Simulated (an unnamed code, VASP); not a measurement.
Al2O3: VASP beside the unnamed code

```xyz
10
Lattice="-4.7554 4.7554 4.7554 4.7554 -4.7554 4.7554 4.7554 4.7554 -4.7554" Properties=species:S:1:pos:R:3 pbc="T T T"
Al    3.5224    3.5224    3.5224
Al    1.2330    5.9884   -1.2330
Al    5.9884   -1.2330    1.2330
Al   -1.2330    1.2330    5.9884
O     4.7554    2.3777    3.4183
O     2.3777    3.4183    4.7554
O     3.4183    4.7554    2.3777
O     6.0925    0.0000    2.3777
O     2.3777    6.0925    0.0000
O     0.0000    2.3777    6.0925
```

Alike in both runs: task relaxation of cell and atoms; functional PBE; k mesh 4 × 4 × 4; occupations gaussian, width 0.02 eV; no spin polarisation.

```csv
,VASP,unnamed code
version,VASP 6.6.1,unnamed code
potentials or method,"VASP PAW PBE potentials, release 64 (Al, O)","scalar-relativistic, plane waves, PAW"
plane-wave cutoff (eV),600,420
valence electrons in the cell,48,48
```

```tsv
	VASP	unnamed code	unnamed code less VASP
gap on the k mesh at the Fermi level, each at its own relaxed structure (eV)	4.02	4.02	+0.004
relaxed volume (Å³/atom)	42.96	43.02	+0.056
relaxed length of the cell vector where the two differ most in proportion (Å)	8.233	8.237	+0.0036
```

Run times:

- unnamed code: 20 s of wall time on 1 thread of an Arm Neoverse V2, started by `dft run input.yaml --threads 1 --pin off --max-ram 2560MiB --backend cpu --events-out ev --progress --plain --runs-dir out`.

Each run was timed once on a host shared with other jobs, which can slow it. The unnamed code's time covers its whole relaxation, of 2 steps. The unnamed code was a development build. These times show the scale of the cost.
